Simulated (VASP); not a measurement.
# TiO (C2/m) in VASP: notebook

TiO is run at these levels: PBEsol; tasks: single point.

Everything below comes from runs of VASP 6.6.1. Logs are shortened: lines on timing, memory, paths and dates and some standing lists are left out, and cuts for length are marked.

### Step 1. The cell of the first run

Symmetry: C2/m, No. 12, monoclinic system. The conventional cell has a = 9.203 Å, b = 4.123 Å, c = 5.774 Å, α = 90.00°, β = 107.43°, γ = 90.00°. Ti (site symmetry 2/m) has 4 O at 2.03 to 2.08 Å within 2.7 Å. Ti (site symmetry m) has 5 O at 2.04 to 2.09 Å and 9 Ti at 2.78 to 2.96 Å within 3.0 Å. Ti (site symmetry m) has 5 O at 1.97 to 2.12 Å within 2.6 Å. O (site symmetry m) has 5 Ti at 2.03 to 2.12 Å within 2.7 Å. O (site symmetry m) has 5 Ti at 2.06 to 2.10 Å within 2.7 Å. Within 2.6 Å of O (site symmetry 2/m) lie 4 Ti at 1.97 to 2.04 Å.

### Step 2. Single point, PBEsol

Input file INCAR:

```
SYSTEM = TiO
ALGO = Normal ; EDIFF = 1E-6
ENCUT = 600 ; GGA = PS
GGA_COMPAT = .FALSE. ; ISIF = 2
ISMEAR = 0 ; LASPH = .TRUE.
LCHARG = .TRUE. ; LELF = .TRUE.
LREAL = .FALSE. ; LVHAR = .TRUE.
LWAVE = .FALSE. ; NBANDS = 56
NELM = 120 ; PREC = Accurate
SIGMA = 0.1
```

Input file KPOINTS:

```
k-points
0
G
  6 6 4
  0 0 0
```

Input file POSCAR:

```
TiO
1.0
    4.6016337947     -2.0612574837      0.0034481245
    4.6016337947      2.0612574837      0.0034481245
   -1.7336162065      0.0000000000      5.5078409617
Ti O
5 5
Direct
    0.0000000000      0.0000000000      0.5000000000
    0.3353955535      0.3353955535      0.1710186175
    0.6646044465      0.6646044465      0.8289813825
    0.3484189975      0.3484189975      0.6760469600
    0.6515810025      0.6515810025      0.3239530400
    0.1696840465      0.1696840465      0.3426374036
    0.8303159535      0.8303159535      0.6573625964
    0.1701048671      0.1701048671      0.8323813604
    0.8298951329      0.8298951329      0.1676186396
    0.5000000000      0.5000000000      0.0000000000
```

Potentials or basis: VASP PAW PBE potentials, release 64 (Ti_sv, O).

Started as:

```console
$ cat potpaw_PBE.64/Ti_sv/POTCAR potpaw_PBE.64/O/POTCAR > POTCAR
$ mpirun -np 1 vasp_std > vasp.out
```

OUTCAR:

```text
SYSTEM = TiO
   EDIFF = 1E-6
   ENCUT = 600
   GGA = PS
   ISIF = 2
   ISMEAR = 0
   LASPH = .TRUE.
   LREAL = .FALSE.
   NELM = 120
   PREC = Accurate

 ion  position               nearest neighbor table
   1  0.000  0.000  0.500-   6 2.03   7 2.03   8 2.08   9 2.08   5 2.84   5 2.84   4 2.84   4 2.84
                             2 2.90   3 2.90   2 2.90   3 2.90
   2  0.335  0.335  0.171-  10 2.04   6 2.05   9 2.06   9 2.06   8 2.09   5 2.78   4 2.88   4 2.90
                             1 2.90   1 2.90
   3  0.665  0.665  0.829-  10 2.04   7 2.05   8 2.06   8 2.06   9 2.09   4 2.78   5 2.88   5 2.90
                             1 2.90   1 2.90
   4  0.348  0.348  0.676-  10 1.97   7 2.07   7 2.07   8 2.10   6 2.12   3 2.78   1 2.84   1 2.84
                             2 2.88   2 2.90
   5  0.652  0.652  0.324-  10 1.97   6 2.07   6 2.07   9 2.10   7 2.12   2 2.78   1 2.84   1 2.84
                             3 2.88   3 2.90
   6  0.170  0.170  0.343-   1 2.03   2 2.05   5 2.07   5 2.07   4 2.12
   7  0.830  0.830  0.657-   1 2.03   3 2.05   4 2.07   4 2.07   5 2.12
   8  0.170  0.170  0.832-   3 2.06   3 2.06   1 2.08   2 2.09   4 2.10
   9  0.830  0.830  0.168-   2 2.06   2 2.06   1 2.08   3 2.09   5 2.10
  10  0.500  0.500  0.000-   4 1.97   5 1.97   2 2.04   3 2.04

  LATTYP: Found a base centered monoclinic cell.
 ALAT       =     9.2032701732
 B/A-ratio  =     0.4479402310
 C/A-ratio  =     0.6274107284
 COS(beta)  =    -0.2995184499

  Lattice vectors:

 A1 = (   4.6016337947,  -2.0612574837,   0.0034481245)
 A2 = (   4.6016337947,   2.0612574837,   0.0034481245)
 A3 = (  -1.7336162065,   0.0000000000,   5.5078409617)

Analysis of symmetry for initial positions (statically):
=====================================================================
 Subroutine PRICEL returns:
 Original cell was already a primitive cell.

 Routine SETGRP: Setting up the symmetry group for a
 base centered monoclinic supercell.

 Subroutine GETGRP returns: Found  4 space group operations
 (whereof  4 operations were pure point group operations)
 out of a pool of  4 trial point group operations.

The static configuration has the point symmetry C_2h.

Analysis of symmetry for dynamics (positions and initial velocities):
=====================================================================
 Subroutine PRICEL returns:
 Original cell was already a primitive cell.

 Routine SETGRP: Setting up the symmetry group for a
 base centered monoclinic supercell.

 Subroutine GETGRP returns: Found  4 space group operations
 (whereof  4 operations were pure point group operations)
 out of a pool of  4 trial point group operations.

The dynamic configuration has the point symmetry C_2h.

 Subroutine INISYM returns: Found  4 space group operations
 (whereof  4 operations are pure point group operations),
 and found     1 'primitive' translations

----------------------------------------------------------------------------------------

                                     Primitive cell

  volume of cell :     104.5101

  direct lattice vectors                    reciprocal lattice vectors
     4.601633795 -2.061257484  0.003448125     0.108631439 -0.242570375  0.034192204
     4.601633795  2.061257484  0.003448125     0.108631439  0.242570375  0.034192204
    -1.733616207  0.000000000  5.507840962    -0.000136015  0.000000000  0.181516534

  length of vectors
     5.042204665  5.042204665  5.774230443     0.267974407  0.267974407  0.181516585

  position of ions in fractional coordinates (direct lattice)
     0.000000000  0.000000000  0.500000000
     0.335395553  0.335395553  0.171018618
     0.664604447  0.664604447  0.828981382
     0.348418997  0.348418997  0.676046960
     0.651581003  0.651581003  0.323953040
     0.169684047  0.169684047  0.342637404
     0.830315953  0.830315953  0.657362596
     0.170104867  0.170104867  0.832381360
     0.829895133  0.829895133  0.167618640
     0.500000000  0.500000000  0.000000000

  ion indices of the primitive-cell ions
   primitive index   ion index
                 1           1
                 2           2
                 3           3
                 4           4
                 5           5
                 6           6
                 7           7
                 8           8
                 9           9
                10          10

----------------------------------------------------------------------------------------

 KPOINTS: k-points

Automatic generation of k-mesh.
 Grid dimensions read from file:
 generate k-points for:    6    6    4

 Generating k-lattice:

  Cartesian coordinates                     Fractional coordinates (reciprocal lattice)
     0.018105240 -0.040428396  0.005698701     0.166666667  0.000000000  0.000000000
     0.018105240  0.040428396  0.005698701     0.000000000  0.166666667  0.000000000
    -0.000034004  0.000000000  0.045379134     0.000000000  0.000000000  0.250000000

  Length of vectors
     0.044662401  0.044662401  0.045379146

  Shift w.r.t. Gamma in fractional coordinates (k-lattice)
     0.000000000  0.000000000  0.000000000

 Subroutine IBZKPT returns following result:
 ===========================================

 Found     47 irreducible k-points:

 Following reciprocal coordinates:
            Coordinates               Weight
  0.000000  0.000000  0.000000      1.000000
  0.166667 -0.000000 -0.000000      4.000000
  0.333333 -0.000000 -0.000000      4.000000
  0.500000 -0.000000 -0.000000      2.000000
  0.166667  0.166667 -0.000000      2.000000
  0.333333  0.166667 -0.000000      4.000000
[... 16 lines left out ...]
 -0.333333  0.166667  0.250000      4.000000
 -0.166667  0.166667  0.250000      4.000000
 [... further k-points ...]
   k-points           NKPTS =     47   k-points in BZ     NKDIM =     47   number of bands    NBANDS=     56
   number of dos      NEDOS =    301   number of ions     NIONS =     10
   total plane-waves  NPLWV =  76800
   dimension x,y,z NGX =    40 NGY =   40 NGZ =   48
   dimension x,y,z NGXF=    80 NGYF=   80 NGZF=   96
   ions per type =               5   5
   NGX,Y,Z   is equivalent  to a cutoff of  13.19, 13.19, 13.82 a.u.
   NGXF,Y,Z  is equivalent  to a cutoff of  26.38, 26.38, 27.64 a.u.
 SYSTEM =  TiO
   PREC   = accura    normal or accurate (medium, high low for compatibility)
   ISTART =      0    job   : 0-new  1-cont  2-samecut
   ICHARG =      2    charge: 1-file 2-atom 10-const
   ISPIN  =      1    spin polarized calculation?
   LNONCOLLINEAR =      F non collinear calculations
   LSORBIT =      F    spin-orbit coupling
   LASPH  =      T    aspherical Exc in radial PAW
   ENCUT  =  600.0 eV  44.10 Ry    6.64 a.u.  10.07 10.07 11.53*2*pi/ulx,y,z
   NELM   =    120;   NELMIN=  2; NELMDL= -5     # of ELM steps
   EDIFF  = 0.1E-05   stopping-criterion for ELM
   LREAL  =      F    real-space projection
   EDIFFG = 0.1E-04   stopping-criterion for IOM
   NSW    =      0    number of steps for IOM
   IBRION =     -1    ionic relax: 0-MD 1-quasi-New 2-CG
   NFREE  =      0    steps in history (QN), initial steepest desc. (CG)
   ISIF   =      2    stress and relaxation
   ISYM   =      2    0-nonsym 1-usesym 2-fastsym
   POTIM  = 0.5000    time-step for ionic-motion
   TEBEG  =    0.0;   TEEND  =   0.0 temperature during run
   PSTRESS=    0.0 pullay stress
   NELECT =      90.0000    total number of electrons
   NUPDOWN=      -1.0000    fix difference up-down
   EMIN   =  10.00;   EMAX   =-10.00  energy-range for DOS
   EFERMI =   0.00;   METHOD = LEGACY
   ISMEAR =     0;   SIGMA  =   0.10  broadening in eV -4-tet -1-fermi 0-gaus
   EFERMI_NEDOS =   21; number of points for ismear=-14 and -15
   IALGO  =     38    algorithm
   IMIX   =      4    mixing-type and parameters
     AMIX     =   0.40;   BMIX     =  1.00
     AMIX_MAG =   1.60;   BMIX_MAG =  1.00
  volume/ion in A,a.u.               =      10.45        70.53
  Fermi-wavevector in a.u.,A,eV,Ry     =   1.557530  2.943304 33.006351  2.425898
  Thomas-Fermi vector in A             =   2.661166
   LORBIT       =      0    0 simple, 1 ext, 2 COOP (PROOUT), +10 PAW based schemes
   GGA     = PS    functional components
   LHFCALC =     F    Hartree Fock is set to
   AEXX    =    0.0000 exact exchange contribution
   IVDW    =     0    specifies the selected vdW correction
   LEPSILON=     F    determine dielectric tensor
   LRPA    =     F    only Hartree local field effects (RPA)
 non-spin polarized calculation
 Gauss-broadening in eV      SIGMA  =   0.10
  energy-cutoff  :      600.00
  volume of cell :      104.51
 maximum number of plane-waves:      3504
   NGX = 21   NGY = 21   NGZ = 23

 number of electron      90.0000004 magnetization

 Free energy of the ion-electron system (eV)
  ---------------------------------------------------
  ext. energy  EPLUGINS =         0.00000000
  ---------------------------------------------------
  free energy    TOTEN  =       -94.18902202 eV

  energy without entropy =      -94.16704346  energy(sigma->0) =      -94.17803274

 E-fermi :   9.8027     XC(G=0): -12.5133

 val. band max:        9.8008711139   @ k =  -0.3333  -0.3333   0.2500
 cond. band min:       9.8056772986   @ k =   0.3333  -0.0000   0.2500
 fundamental gap:      0.0048061847
 Fermi energy:         9.8027059301

 k-point     1 :       0.0000    0.0000    0.0000
  band No.  band energies     occupation
      1     -47.6598      2.00000
      2     -47.5827      2.00000
      3     -47.5057      2.00000
      4     -47.5040      2.00000
      5     -47.0169      2.00000
      6     -24.5114      2.00000
[... 48 lines left out ...]
     55      11.8888      0.00000
     56      12.0988      0.00000

 k-point     2 :       0.1667   -0.0000   -0.0000
  band No.  band energies     occupation
      1     -47.6524      2.00000
      2     -47.5845      2.00000
      3     -47.5099      2.00000
      4     -47.5032      2.00000
      5     -47.0183      2.00000
      6     -24.5191      2.00000
[... 48 lines left out ...]
     55      11.9446      0.00000
     56      12.0473      0.00000

 k-point     3 :       0.3333   -0.0000   -0.0000
  band No.  band energies     occupation
      1     -47.6343      2.00000
      2     -47.5914      2.00000
      3     -47.5171      2.00000
      4     -47.5027      2.00000
      5     -47.0213      2.00000
      6     -24.5464      2.00000
[... 1172 lines left out ...]
 k-point    23 :      -0.3333    0.1667    0.2500
  band No.  band energies     occupation
      1     -47.6145      2.00000
      2     -47.5997      2.00000
      3     -47.5212      2.00000
      4     -47.5079      2.00000
      5     -47.0228      2.00000
      6     -24.4942      2.00000
[... 48 lines left out ...]
     55      11.7273      0.00000
     56      12.2615      0.00000

 k-point    24 :      -0.1667    0.1667    0.2500
  band No.  band energies     occupation
      1     -47.6309      2.00000
      2     -47.5934      2.00000
      3     -47.5171      2.00000
      4     -47.5045      2.00000
      5     -47.0208      2.00000
      6     -24.4785      2.00000
[... 48 lines left out ...]
     55      11.8566      0.00000
     56      12.1778      0.00000

 [... further k-points ...]
[... 5 lines left out ...]
  --------------------------------------------------------------------------------------
  -------------------------------------------------------------------------------------
  Total        0.1210735      0.1963752      0.0993944      0.0000000      0.0000000      0.0509746
  in kB        1.8561004      3.0105029      1.5237520      0.0000000      0.0000000      0.7814593
  external PRESSURE =       2.1301185 kB  Pullay stress =       0.0000000 kB

 VOLUME and BASIS-vectors are now :
 -----------------------------------------------------------------------------
  energy-cutoff  :      600.00
  volume of cell :      104.51
      direct lattice vectors                 reciprocal lattice vectors
     4.601633795 -2.061257484  0.003448125     0.108631439 -0.242570375  0.034192204
     4.601633795  2.061257484  0.003448125     0.108631439  0.242570375  0.034192204
    -1.733616207  0.000000000  5.507840962    -0.000136015  0.000000000  0.181516534

 POSITION                                       TOTAL-FORCE (eV/Angst)
 -----------------------------------------------------------------------------------
     -0.86681      0.00000      2.75392        -0.000000     -0.000000      0.000000
      2.79025      0.00000      0.94426         0.036968      0.000000     -0.008733
      4.67940      0.00000      4.57048        -0.036968      0.000000      0.008733
      2.03459      0.00000      3.72596         0.016838      0.000000      0.001273
      5.43506      0.00000      1.78878        -0.016838      0.000000     -0.001273
      0.96765      0.00000      1.88836        -0.031365      0.000000     -0.026164
      6.50201      0.00000      3.62637         0.031365      0.000000      0.026164
      0.12249      0.00000      4.58580        -0.008621      0.000000     -0.018124
      7.34716      0.00000      0.92894         0.008621      0.000000      0.018124
      4.60163      0.00000      0.00345        -0.000000      0.000000      0.000000
 -----------------------------------------------------------------------------------
    total drift:                                0.000000      0.000000     -0.000000

  FREE ENERGIE OF THE ION-ELECTRON SYSTEM (eV)
  ---------------------------------------------------
  free  energy   TOTEN  =       -94.1890220171 eV

  energy  without entropy=      -94.1670434607  energy(sigma->0) =      -94.17803274
```

Wall time 8.4 min (1 thread of Oxide Virtual Turin-like, shared host); peak memory 0.37 GiB.

Results:

| Quantity | Value |
| --- | --- |
| Free energy | -94.1890 eV |
| Pressure | 0.2 GPa |
| Largest force | 0.041 eV/Å |
| Band gap on the k mesh | zero (bands 45 and 46 overlap by 0.93 eV) |

Forces on the atoms (eV/Å):
```
Ti   0.000  0.000  0.000
Ti   0.037  0.000 -0.009
Ti  -0.037  0.000  0.009
Ti   0.017  0.000  0.001
Ti  -0.017  0.000 -0.001
O   -0.031  0.000 -0.026
O    0.031  0.000  0.026
O   -0.009  0.000 -0.018
O    0.009  0.000  0.018
O    0.000  0.000  0.000
```

Caveat: the PAW data sets were made with another functional, which shifts forces and pressure a little; semilocal functionals often make such compounds metallic where correlation or magnetic order opens a gap, which also shifts bond lengths.

(Continued in part 2 of 2.)

The gap in the log of VASP goes by the Fermi energy; the results here count the filled bands.